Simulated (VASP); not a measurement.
# MgO (Fm-3m) in VASP: single point with PBE

Aim: the single point of MgO with PBE.

All numbers are computed with VASP 6.6.1; they aren't measurements. Logs are shortened: lines on timing, memory, paths and dates and some standing lists are left out, and cuts for length are marked.

## (1) The cell of the first run

It takes space group Fm-3m (No. 225, cubic). The conventional cell has a = 4.254 Å, b = 4.254 Å, c = 4.254 Å, α = 90.00°, β = 90.00°, γ = 90.00°. Within 2.8 Å of Mg (site symmetry m-3m) lie 6 O at 2.13 Å. O (site symmetry m-3m) has 6 Mg at 2.13 Å within 2.8 Å.

## (2) Single point, PBE

File INCAR:

```
SYSTEM = MgO
  PREC = Accurate
  ENCUT = 600
  EDIFF = 1E-6
  ISMEAR = 0
  SIGMA = 0.01
  LREAL = .False.
  LASPH = .True.
  NELM = 120
  ALGO = Normal
  ISIF = 2
  LWAVE = .False.
  LCHARG = .False.
  GGA = PE
  NBANDS = 11
  GGA_COMPAT = .False.
```

File KPOINTS:

```
regular mesh
0
Gamma
  11 11 11
  0 0 0
```

File POSCAR:

```
MgO
1.0
    0.0000000000      2.1271906148      2.1271906148
    2.1271906148      0.0000000000      2.1271906148
    2.1271906148      2.1271906148      0.0000000000
Mg O
1 1
Direct
    0.0000000000      0.0000000000      0.0000000000
    0.5000000000      0.5000000000      0.5000000000
```

Potentials or basis: VASP PAW PBE potentials, release 64 (Mg, O).

Command:

```bash
cat potpaw_PBE.64/Mg/POTCAR potpaw_PBE.64/O/POTCAR > POTCAR
mpirun -np 1 vasp_std > vasp.out
```

OUTCAR:

```text
SYSTEM = MgO
   PREC = Accurate
   ENCUT = 600
   EDIFF = 1E-6
   ISMEAR = 0
   LREAL = .False.
   LASPH = .True.
   NELM = 120
   ISIF = 2
   GGA = PE

 ion  position               nearest neighbor table
   1  0.000  0.000  0.000-   2 2.13   2 2.13   2 2.13   2 2.13   2 2.13   2 2.13
   2  0.500  0.500  0.500-   1 2.13   1 2.13   1 2.13   1 2.13   1 2.13   1 2.13

  LATTYP: Found a face centered cubic cell.
 ALAT       =     4.2543812296

  Lattice vectors:

 A1 = (   0.0000000000,   2.1271906148,   2.1271906148)
 A2 = (   2.1271906148,   0.0000000000,   2.1271906148)
 A3 = (   2.1271906148,   2.1271906148,   0.0000000000)

Analysis of symmetry for initial positions (statically):
=====================================================================
 Subroutine PRICEL returns:
 Original cell was already a primitive cell.

 Routine SETGRP: Setting up the symmetry group for a
 face centered cubic supercell.

 Subroutine GETGRP returns: Found 48 space group operations
 (whereof 48 operations were pure point group operations)
 out of a pool of 48 trial point group operations.

The static configuration has the point symmetry O_h .

Analysis of symmetry for dynamics (positions and initial velocities):
=====================================================================
 Subroutine PRICEL returns:
 Original cell was already a primitive cell.

 Routine SETGRP: Setting up the symmetry group for a
 face centered cubic supercell.

 Subroutine GETGRP returns: Found 48 space group operations
 (whereof 48 operations were pure point group operations)
 out of a pool of 48 trial point group operations.

The dynamic configuration has the point symmetry O_h .

 Subroutine INISYM returns: Found 48 space group operations
 (whereof 48 operations are pure point group operations),
 and found     1 'primitive' translations

----------------------------------------------------------------------------------------

                                     Primitive cell

  volume of cell :      19.2508

  direct lattice vectors                    reciprocal lattice vectors
     0.000000000  2.127190615  2.127190615    -0.235051808  0.235051808  0.235051808
     2.127190615  0.000000000  2.127190615     0.235051808 -0.235051808  0.235051808
     2.127190615  2.127190615  0.000000000     0.235051808  0.235051808 -0.235051808

  length of vectors
     3.008301817  3.008301817  3.008301817     0.407121674  0.407121674  0.407121674

  position of ions in fractional coordinates (direct lattice)
     0.000000000  0.000000000  0.000000000
     0.500000000  0.500000000  0.500000000

  ion indices of the primitive-cell ions
   primitive index   ion index
                 1           1
                 2           2

----------------------------------------------------------------------------------------

 KPOINTS: regular mesh

Automatic generation of k-mesh.
 Grid dimensions read from file:
 generate k-points for:   11   11   11

 Generating k-lattice:

  Cartesian coordinates                     Fractional coordinates (reciprocal lattice)
    -0.021368346  0.021368346  0.021368346     0.090909091  0.000000000  0.000000000
     0.021368346 -0.021368346  0.021368346     0.000000000  0.090909091  0.000000000
     0.021368346  0.021368346 -0.021368346     0.000000000  0.000000000  0.090909091

  Length of vectors
     0.037011061  0.037011061  0.037011061

  Shift w.r.t. Gamma in fractional coordinates (k-lattice)
     0.000000000  0.000000000  0.000000000

 Subroutine IBZKPT returns following result:
 ===========================================

 Found     56 irreducible k-points:

 Following reciprocal coordinates:
            Coordinates               Weight
  0.000000  0.000000  0.000000      1.000000
  0.090909  0.000000  0.000000      8.000000
  0.181818  0.000000  0.000000      8.000000
  0.272727  0.000000  0.000000      8.000000
  0.363636  0.000000  0.000000      8.000000
  0.454545  0.000000  0.000000      8.000000
[... 16 lines left out ...]
 -0.272727  0.181818  0.000000     24.000000
 -0.181818  0.181818  0.000000     12.000000
 [... further k-points ...]
   k-points           NKPTS =     56   k-points in BZ     NKDIM =     56   number of bands    NBANDS=     11
   number of dos      NEDOS =    301   number of ions     NIONS =      2
   total plane-waves  NPLWV =  13824
   dimension x,y,z NGX =    24 NGY =   24 NGZ =   24
   dimension x,y,z NGXF=    48 NGYF=   48 NGZF=   48
   ions per type =               1   1
   NGX,Y,Z   is equivalent  to a cutoff of  13.26, 13.26, 13.26 a.u.
   NGXF,Y,Z  is equivalent  to a cutoff of  26.53, 26.53, 26.53 a.u.
 SYSTEM =  MgO
   PREC   = accura    normal or accurate (medium, high low for compatibility)
   ISTART =      0    job   : 0-new  1-cont  2-samecut
   ICHARG =      2    charge: 1-file 2-atom 10-const
   ISPIN  =      1    spin polarized calculation?
   LNONCOLLINEAR =      F non collinear calculations
   LSORBIT =      F    spin-orbit coupling
   LASPH  =      T    aspherical Exc in radial PAW
   ENCUT  =  600.0 eV  44.10 Ry    6.64 a.u.   6.01  6.01  6.01*2*pi/ulx,y,z
   NELM   =    120;   NELMIN=  2; NELMDL= -5     # of ELM steps
   EDIFF  = 0.1E-05   stopping-criterion for ELM
   LREAL  =      F    real-space projection
   EDIFFG = 0.1E-04   stopping-criterion for IOM
   NSW    =      0    number of steps for IOM
   IBRION =     -1    ionic relax: 0-MD 1-quasi-New 2-CG
   NFREE  =      0    steps in history (QN), initial steepest desc. (CG)
   ISIF   =      2    stress and relaxation
   ISYM   =      2    0-nonsym 1-usesym 2-fastsym
   POTIM  = 0.5000    time-step for ionic-motion
   TEBEG  =    0.0;   TEEND  =   0.0 temperature during run
   PSTRESS=    0.0 pullay stress
   NELECT =       8.0000    total number of electrons
   NUPDOWN=      -1.0000    fix difference up-down
   EMIN   =  10.00;   EMAX   =-10.00  energy-range for DOS
   EFERMI =   0.00;   METHOD = LEGACY
   ISMEAR =     0;   SIGMA  =   0.01  broadening in eV -4-tet -1-fermi 0-gaus
   EFERMI_NEDOS =   21; number of points for ismear=-14 and -15
   IALGO  =     38    algorithm
   IMIX   =      4    mixing-type and parameters
     AMIX     =   0.40;   BMIX     =  1.00
     AMIX_MAG =   1.60;   BMIX_MAG =  1.00
  volume/ion in A,a.u.               =       9.63        64.96
  Fermi-wavevector in a.u.,A,eV,Ry     =   1.221673  2.308628 20.306500  1.492486
  Thomas-Fermi vector in A             =   2.356847
   LORBIT       =      0    0 simple, 1 ext, 2 COOP (PROOUT), +10 PAW based schemes
   GGA     = PE    functional components
   LHFCALC =     F    Hartree Fock is set to
   AEXX    =    0.0000 exact exchange contribution
   IVDW    =     0    specifies the selected vdW correction
   LEPSILON=     F    determine dielectric tensor
   LRPA    =     F    only Hartree local field effects (RPA)
 non-spin polarized calculation
 Gauss-broadening in eV      SIGMA  =   0.01
  energy-cutoff  :      600.00
  volume of cell :       19.25
 maximum number of plane-waves:       654
   NGX = 13   NGY = 13   NGZ = 13

 number of electron       8.0000004 magnetization

 Free energy of the ion-electron system (eV)
  ---------------------------------------------------
  ext. energy  EPLUGINS =         0.00000000
  ---------------------------------------------------
  free energy    TOTEN  =       -11.91481185 eV

  energy without entropy =      -11.91481185  energy(sigma->0) =      -11.91481185

 E-fermi :   3.1137     XC(G=0): -10.9374

 val. band max:        2.9636055615   @ k =   0.0000   0.0000   0.0000
 cond. band min:       7.4045064922   @ k =   0.0000   0.0000   0.0000
 fundamental gap:      4.4409009307
 Fermi energy:         3.1137185532

 k-point     1 :       0.0000    0.0000    0.0000
  band No.  band energies     occupation
      1     -14.1481      2.00000
      2       2.9636      2.00000
      3       2.9636      2.00000
      4       2.9636      2.00000
      5       7.4045      0.00000
      6      18.5951      0.00000
      7      18.5951      0.00000
      8      18.5951      0.00000
      9      22.4315      0.00000
     10      24.1735      0.00000
     11      24.1735      0.00000

 k-point     2 :       0.0909    0.0000    0.0000
  band No.  band energies     occupation
      1     -14.0650      2.00000
      2       2.4172      2.00000
      3       2.9104      2.00000
      4       2.9104      2.00000
      5       7.9400      0.00000
      6      17.5114      0.00000
      7      18.7865      0.00000
      8      18.7865      0.00000
      9      23.4952      0.00000
     10      23.4952      0.00000
     11      23.8349      0.00000

 k-point     3 :       0.1818    0.0000    0.0000
  band No.  band energies     occupation
      1     -13.8331      2.00000
      2       1.2727      2.00000
      3       2.7712      2.00000
      4       2.7712      2.00000
      5       9.0173      0.00000
      6      16.0608      0.00000
      7      19.1997      0.00000
      8      19.1997      0.00000
      9      22.7587      0.00000
     10      22.7587      0.00000
     11      24.8031      0.00000

 k-point     4 :       0.2727    0.0000    0.0000
  band No.  band energies     occupation
      1     -13.5065      2.00000
      2       0.0736      2.00000
      3       2.5968      2.00000
      4       2.5968      2.00000
      5       9.9896      0.00000
      6      15.2019      0.00000
      7      19.3661      0.00000
      8      19.3661      0.00000
      9      22.9106      0.00000
     10      22.9106      0.00000
     11      24.3115      0.00000
[... 239 lines left out ...]
 k-point    22 :      -0.3636    0.1818    0.0000
  band No.  band energies     occupation
      1     -12.8981      2.00000
      2      -0.9310      2.00000
      3       1.2958      2.00000
      4       2.2625      2.00000
      5      11.9510      0.00000
      6      14.8913      0.00000
      7      16.7308      0.00000
      8      19.7085      0.00000
      9      23.4277      0.00000
     10      24.1001      0.00000
     11      27.0506      0.00000

 k-point    23 :      -0.2727    0.1818    0.0000
  band No.  band energies     occupation
      1     -13.1186      2.00000
      2      -0.4517      2.00000
      3       1.4674      2.00000
      4       2.4329      2.00000
      5      11.5889      0.00000
      6      14.6597      0.00000
      7      17.2791      0.00000
      8      20.0063      0.00000
      9      22.2755      0.00000
     10      23.9602      0.00000
     11      27.1590      0.00000

 k-point    24 :      -0.1818    0.1818    0.0000
  band No.  band energies     occupation
      1     -13.4082      2.00000
      2       0.1691      2.00000
      3       1.8916      2.00000
      4       2.6127      2.00000
      5      10.7097      0.00000
      6      14.8555      0.00000
      7      18.1087      0.00000
      8      20.5886      0.00000
      9      20.7640      0.00000
     10      23.8825      0.00000
     11      26.9768      0.00000

 [... further k-points ...]

------------------------ aborting loop because EDIFF is reached ----------------------------------------

  FORCE on cell =-STRESS in cart. coord.  units (eV):
  Direction    XX          YY          ZZ          XY          YZ          ZX
  --------------------------------------------------------------------------------------
  -------------------------------------------------------------------------------------
  Total       -0.1305753     -0.1305753     -0.1305753      0.0000000      0.0000000     -0.0000000
  in kB      -10.8673155    -10.8673155    -10.8673155      0.0000000      0.0000000     -0.0000000
  external PRESSURE =     -10.8673155 kB  Pullay stress =       0.0000000 kB

 VOLUME and BASIS-vectors are now :
 -----------------------------------------------------------------------------
  energy-cutoff  :      600.00
  volume of cell :       19.25
      direct lattice vectors                 reciprocal lattice vectors
     0.000000000  2.127190615  2.127190615    -0.235051808  0.235051808  0.235051808
     2.127190615  0.000000000  2.127190615     0.235051808 -0.235051808  0.235051808
     2.127190615  2.127190615  0.000000000     0.235051808  0.235051808 -0.235051808

 POSITION                                       TOTAL-FORCE (eV/Angst)
 -----------------------------------------------------------------------------------
      0.00000      0.00000      0.00000        -0.000000      0.000000     -0.000000
      2.12719      2.12719      2.12719         0.000000      0.000000      0.000000
 -----------------------------------------------------------------------------------
    total drift:                               -0.000000     -0.000000      0.000000

  FREE ENERGIE OF THE ION-ELECTRON SYSTEM (eV)
  ---------------------------------------------------
  free  energy   TOTEN  =       -11.9148118548 eV

  energy  without entropy=      -11.9148118548  energy(sigma->0) =      -11.91481185
```

Run time: 9 s. Hardware: 1 thread of Intel Xeon (Emerald Rapids), shared host; peak memory 0.14 GiB.

What came out:

* Free energy: -11.9148 eV
* Pressure: -1.1 GPa
* Band gap on the k mesh: 4.44 eV

Levels at points of the mesh, in eV from the valence-band top:
```csv
k point,band 2,band 3,band 4,band 5,band 6,band 7
"(0.00, 0.00, 0.00)",0.00,0.00,0.00,4.44,15.63,15.63
```
